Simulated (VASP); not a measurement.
# C21O in VASP: a series of runs, part 2 of 2

VASP 6.6.1.

**3. Single point, PBE+D3(BJ)**

Input file INCAR:

```
ALGO = Normal ; DIPOL = 0.5 0.5 0.300
EDIFF = 1E-6 ; ENCUT = 520
GGA = PE ; IDIPOL = 3
ISIF = 2 ; ISMEAR = 0
IVDW = 12 ; LASPH = T
LCHARG = T ; LDIPOL = T
LELF = T ; LREAL = Auto
LVACPOTAV = T ; LVHAR = T
LWAVE = F ; NBANDS = 62
NELM = 80 ; PREC = Accurate
SIGMA = 0.05
```

Input file KPOINTS:

```
k-points
0
Gamma
  6 4 1
```

Input file POSCAR:

```
C21O
1.0
    4.9298676348      0.0000000000      0.0000000000
    0.0000000000      6.6106466029      0.0000000000
    0.0000000000      0.0000000000     23.0462285946
C O
21 1
Direct
    0.2500000000      0.6298229082      0.1735641901
    0.7500000000      0.6298229082      0.1735641901
    0.0000000000      0.5373434205      0.1893644698
    0.5000000000      0.5373434205      0.1893644698
    0.0000000000      0.3522116844      0.2208793344
    0.5000000000      0.3522116844      0.2208793344
    0.2500000000      0.2597321967      0.2366796141
    0.7500000000      0.2597321967      0.2366796141
    0.2500000000      0.0746004606      0.2681944787
    0.7500000000      0.0746004606      0.2681944787
    0.0000000000      0.9836592811      0.2844332683
    0.5000000000      0.9836592811      0.2844332683
    0.0000000000      0.7989713350      0.3169069768
    0.5000000000      0.7989713350      0.3169069768
    0.2500000000      0.7082723620      0.3324707277
    0.7500000000      0.7082723620      0.3324707277
    0.2500000000      0.5151741001      0.3643514146
    0.7500000000      0.5151741001      0.3643514146
    0.0000000000      0.4319289200      0.3773384682
    0.5000000000      0.4319289200      0.3773384682
    0.0000000000      0.9319289200      0.5660895248
    0.0000000000      0.9319289200      0.5161898202
```

Potentials or basis: VASP PAW PBE potentials, release 64 (C, O).

Launch:

```bash
$ cat potpaw_PBE.64/C/POTCAR potpaw_PBE.64/O/POTCAR > POTCAR
$ mpirun -np 1 vasp_std > vasp.out
```

OUTCAR:

```text
EDIFF = 1E-6
   ENCUT = 520
   GGA = PE
   ISIF = 2
   ISMEAR = 0
   IVDW = 12
   LASPH = T
   LREAL = Auto
   NELM = 80
   PREC = Accurate
 IVDW          = 12

 ion  position               nearest neighbor table
   1  0.250  0.630  0.174-   3 1.42   4 1.42
   2  0.750  0.630  0.174-   3 1.42   4 1.42
   3  0.000  0.537  0.189-   5 1.42   2 1.42   1 1.42
   4  0.500  0.537  0.189-   6 1.42   2 1.42   1 1.42
   5  0.000  0.352  0.221-   3 1.42   7 1.42   8 1.42
   6  0.500  0.352  0.221-   4 1.42   7 1.42   8 1.42
   7  0.250  0.260  0.237-   9 1.42   6 1.42   5 1.42
   8  0.750  0.260  0.237-  10 1.42   6 1.42   5 1.42
[... 8 lines left out ...]
  17  0.250  0.515  0.364-  19 1.38  20 1.38  15 1.47
  18  0.750  0.515  0.364-  19 1.38  20 1.38  16 1.47
  19  0.000  0.432  0.377-  17 1.38  18 1.38
  20  0.500  0.432  0.377-  17 1.38  18 1.38
  21  0.000  0.932  0.566-  22 1.15
  22  0.000  0.932  0.516-  21 1.15

  LATTYP: Found a simple orthorhombic cell.
 ALAT       =     4.9298676348
 B/A-ratio  =     1.3409379506
 C/A-ratio  =     4.6748169123

  Lattice vectors:

 A1 = (   4.9298676348,   0.0000000000,   0.0000000000)
 A2 = (   0.0000000000,   6.6106466029,   0.0000000000)
 A3 = (   0.0000000000,   0.0000000000,  23.0462285946)

Analysis of symmetry for initial positions (statically):
=====================================================================
 Subroutine PRICEL returns:
 Original cell was already a primitive cell.

 Routine SETGRP: Setting up the symmetry group for a
 simple orthorhombic supercell.

 Subroutine GETGRP returns: Found  2 space group operations
 (whereof  2 operations were pure point group operations)
 out of a pool of  8 trial point group operations.

The static configuration has the point symmetry C_1h.

Analysis of symmetry for dynamics (positions and initial velocities):
=====================================================================
 Subroutine PRICEL returns:
 Original cell was already a primitive cell.

[... 163 lines left out ...]
   LEPSILON=     F    determine dielectric tensor
   LRPA    =     F    only Hartree local field effects (RPA)
 non-spin polarized calculation
 Gauss-broadening in eV      SIGMA  =   0.05
  energy-cutoff  :      520.00
  volume of cell :      751.07
 maximum number of plane-waves:     20276
 NGX is ok and might be reduce to    40

 dipolmoment           0.000000      0.000000      0.009110 electrons x Angstroem

 number of electron      90.0000009 magnetization

 dipolmoment           0.000000      0.000000     -0.046308 electrons x Angstroem

 Free energy of the ion-electron system (eV)
  ---------------------------------------------------
  ext. energy  EPLUGINS =         0.00000000
  ---------------------------------------------------
  free energy    TOTEN  =      -186.09261678 eV

  energy without entropy =     -186.07155669  energy(sigma->0) =     -186.08208674

 E-fermi :  -3.0623     XC(G=0):  -3.6308

 val. band max:       -3.0649844971   @ k =   0.0000   0.2500   0.0000
 cond. band min:      -3.0519540301   @ k =   0.3333   0.0000   0.0000
 fundamental gap:      0.0130304670
 Fermi energy:        -3.0622627608

 k-point     1 :       0.0000    0.0000    0.0000
  band No.  band energies     occupation
      1     -26.9492      2.00000
      2     -22.0749      2.00000
      3     -21.3388      2.00000
      4     -20.3075      2.00000
      5     -18.9919      2.00000
      6     -17.8179      2.00000
[... 709 lines left out ...]
     56       3.1230      0.00000
     57       3.4663      0.00000
 [bands above 57 left out]

------------------------ aborting loop because EDIFF is reached ----------------------------------------

 Edisp (eV)   -2.16473

 E8    (eV) :    -0.6439

  FORCE on cell =-STRESS in cart. coord.  units (eV):
  Direction    XX          YY          ZZ          XY          YZ          ZX
  --------------------------------------------------------------------------------------
  -------------------------------------------------------------------------------------
  Total       3.54250    -0.02084    -0.82722     0.00000    -0.46110     0.00000
  in kB       7.55686    -0.04445    -1.76462     0.00000    -0.98362     0.00000
  external pressure =        1.92 kB  Pullay stress =        0.00 kB

 VOLUME and BASIS-vectors are now :
 -----------------------------------------------------------------------------
  energy-cutoff  :      520.00
  volume of cell :      751.07
      direct lattice vectors                 reciprocal lattice vectors
     4.929867635  0.000000000  0.000000000     0.202845203  0.000000000  0.000000000
     0.000000000  6.610646603  0.000000000     0.000000000  0.151271133  0.000000000
     0.000000000  0.000000000 23.046228595     0.000000000  0.000000000  0.043391048

 POSITION                                       TOTAL-FORCE (eV/Angst)
 -----------------------------------------------------------------------------------
      1.23247      4.16354      4.00000         0.000058     -1.691846      1.102611
      3.69740      4.16354      4.00000        -0.000058     -1.691846      1.102611
      0.00000      3.55219      4.36414         0.000000      2.639924     -1.644922
      2.46493      3.55219      4.36414         0.000000      2.639816     -1.644852
      0.00000      2.32835      5.09044         0.000000     -1.096633      0.622199
      2.46493      2.32835      5.09044         0.000000     -1.096609      0.622241
[... 14 lines left out ...]
      0.00000      6.16065     13.04623         0.000000      0.009087     -0.738753
      0.00000      6.16065     11.89623         0.000000     -0.008490      0.706603
 -----------------------------------------------------------------------------------
    total drift:                                0.000000     -0.028415      0.000270

  FREE ENERGIE OF THE ION-ELECTRON SYSTEM (eV)
  ---------------------------------------------------
  free  energy   TOTEN  =      -188.2573441226 eV

  energy  without entropy=     -188.2362840371  energy(sigma->0) =     -188.24681408

 vacuum level on the upper side and lower side of the slab         2.456         2.713
```

OSZICAR:

```text
N       E                     dE             d eps       ncg     rms          rms(c)
DAV:   1     0.745878358804E+03    0.74588E+03   -0.35805E+04  1568   0.113E+03
DAV:   2    -0.701652390740E+02   -0.81604E+03   -0.78581E+03  2148   0.272E+02
DAV:   3    -0.193992067320E+03   -0.12383E+03   -0.12275E+03  1768   0.110E+02
[... 21 lines left out ...]
DAV:  25    -0.186092604371E+03   -0.12910E-04   -0.19496E-06  1220   0.312E-03    0.238E-03
DAV:  26    -0.186092612493E+03   -0.81224E-05   -0.47270E-07  1132   0.203E-03    0.172E-03
DAV:  27    -0.186092614930E+03   -0.24363E-05   -0.28489E-07  1098   0.117E-03    0.586E-04
DAV:  28    -0.186092616318E+03   -0.13881E-05   -0.70868E-08  1026   0.747E-04    0.166E-04
DAV:  29    -0.186092616779E+03   -0.46156E-06   -0.26525E-08  1084   0.410E-04
   1 F= -.18825734E+03 E0= -.18824681E+03  d E =-.210601E-01
```

Wall time 20 min (1 thread of Intel Xeon Platinum 8488C (Sapphire Rapids), shared host); peak memory 0.84 GiB.

Results:

| Quantity | Value |
| --- | --- |
| Free energy | -188.2573 eV |
| Largest force | 3.110 eV/Å |
| Band gap on the k mesh | zero (bands 45 and 46 overlap by 0.12 eV) |
| Dispersion energy per atom | -0.098 eV |

Forces on the atoms (eV/Å):
```
C    0.000 -1.692  1.103
C    0.000 -1.692  1.103
C    0.000  2.640 -1.645
C    0.000  2.640 -1.645
C    0.000 -1.097  0.622
C    0.000 -1.097  0.622
C    0.000  0.361 -0.316
C    0.000  0.361 -0.316
C    0.000 -0.243  0.250
C    0.000 -0.243  0.250
C    0.000  0.111 -0.064
C    0.000  0.112 -0.065
C    0.000 -0.114  0.073
C    0.000 -0.114  0.072
C   -0.002  0.107 -0.064
C    0.002  0.107 -0.064
C    0.000 -0.237  0.116
C    0.000 -0.237  0.116
C    0.000  0.166 -0.057
C    0.000  0.161 -0.057
C    0.000  0.009 -0.739
O    0.000 -0.008  0.707
```

**4. Single point, PBE+D3(BJ)**

Input file INCAR:

```
SYSTEM = C21O
ALGO = Normal
DIPOL = 0.5 0.5 0.300
EDIFF = 1E-7
ENCUT = 520
GGA = PE
IDIPOL = 3
ISIF = 2
ISMEAR = 0
IVDW = 12
LASPH = .True.
LCHARG = .False.
LDIPOL = .True.
LREAL = Auto
LWAVE = .False.
NBANDS = 62
NELM = 60
PREC = Accurate
SIGMA = 0.05
```

Input file KPOINTS:

```
k-points
0
Gamma
  6 4 1
  0 0 0
```

POSCAR: that of step 3 with these lines changed.

```diff
@@ -28,3 +28,3 @@
     0.5000000000      0.4319289200      0.3773384682
-    0.0000000000      0.9319289200      0.5660895248
-    0.0000000000      0.9319289200      0.5161898202
+    0.2500000000      0.4319289200      0.5660895248
+    0.2500000000      0.4319289200      0.5161898202
```

Launch:

```bash
$ cat potpaw_PBE.64/C/POTCAR potpaw_PBE.64/O/POTCAR > POTCAR
$ mpirun -np 1 vasp_std > vasp.out
```

Wall time 20 min (1 thread of Intel Xeon Platinum 8488C (Sapphire Rapids), shared host); peak memory 0.83 GiB.

It converged, with:

```yaml
Free_energy: -188.2641 eV
Largest_force: 3.104 eV/Å
Band_gap_on_the_k_mesh: zero (bands 45 and 46 overlap by 0.12 eV)
Dispersion_energy_per_atom: -0.099 eV
```

Forces in eV/Å, atoms in the order of the input:
```
C    0.000 -1.688  1.101
C    0.000 -1.687  1.100
C    0.000  2.635 -1.642
C    0.000  2.635 -1.642
C    0.000 -1.095  0.621
C    0.000 -1.095  0.621
C    0.000  0.358 -0.317
C    0.000  0.359 -0.315
C    0.000 -0.241  0.248
C    0.000 -0.242  0.250
C    0.001  0.112 -0.063
C   -0.001  0.112 -0.063
C   -0.006 -0.111  0.068
C    0.006 -0.111  0.068
C    0.000  0.086 -0.063
C    0.000  0.108 -0.070
C    0.000 -0.265  0.131
C    0.000 -0.217  0.107
C   -0.015  0.169 -0.067
C    0.015  0.169 -0.067
C    0.000 -0.002 -0.739
O    0.000  0.010  0.734
```

Levels at points of the mesh, in eV from the Fermi level:
| k point | band 41 | band 42 | band 43 | band 44 | band 45 | band 46 | band 47 | band 48 | band 49 | band 50 |
| --- | --- | --- | --- | --- | --- | --- | --- | --- | --- | --- |
| (0.00, 0.00, 0.00) | -1.99 | -1.95 | -0.54 | -0.33 | 0.03 | 0.17 | 0.40 | 0.83 | 2.28 | 2.55 |
| (0.50, 0.00, 0.00) | -2.26 | -1.11 | -1.11 | -0.15 | -0.14 | -0.04 | -0.04 | 2.18 | 2.18 | 2.88 |
| (0.00, 0.50, 0.00) | -1.77 | -1.74 | -0.54 | -0.33 | 0.03 | 0.18 | 0.51 | 0.96 | 2.18 | 2.41 |
| (0.50, 0.50, 0.00) | -2.88 | -1.29 | -1.29 | -0.14 | -0.13 | -0.04 | -0.03 | 2.24 | 2.24 | 2.90 |

**5. The runs side by side**

```csv
cell,gap on the mesh (eV),largest force (eV/Å)
"as given, atomic positions A",none,3.10
"as given, atomic positions B",none,3.11
"as given, atomic positions C",none,3.10
```

Alike in all rows: task single point; level PBE+D3(BJ); potentials or basis VASP PAW PBE potentials, release 64 (C, O); no spin polarisation; k mesh 6 × 4 × 1; cutoff (eV) 520; smearing gaussian 0.05 eV.

Absolute energies hang on the potentials; compare differences alone.
